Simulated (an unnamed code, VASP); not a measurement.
# One calculation of Mg2Ge, two programs

```
Mg Ge
1.0
     0.00000    3.22900    3.22900
     3.22900    0.00000    3.22900
     3.22900    3.22900    0.00000
Mg Ge
2 1
Cartesian
  4.8435 4.8435 4.8435
  1.6145 1.6145 1.6145
  0.0000 0.0000 0.0000
```

Alike in both runs: task relaxation of cell and atoms; functional PBE; k mesh 10 × 10 × 10; occupations gaussian, width 0.01 eV; no spin polarisation.

|  | VASP | unnamed code |
| --- | --- | --- |
| version | VASP 6.6.1 | unnamed code |
| potentials or method | VASP PAW PBE potentials, release 64 (Mg, Ge_d) | scalar-relativistic, plane waves, PAW |
| plane-wave cutoff (eV) | 600 | 420 |
| valence electrons in the cell | 18 | 34 |

```tsv
	VASP	unnamed code	unnamed code less VASP
gap on the k mesh at the Fermi level, each at its own relaxed structure (eV)	0.16	0.17	+0.004
relaxed volume (Å³/atom)	22.02	22.07	+0.052
relaxed length of the cell vector where the two differ most in proportion (Å)	4.537	4.541	+0.0036
```

VASP's potentials hold 18 valence electrons a cell and the unnamed code's 34, so a difference there can come from the potentials and not from the codes.
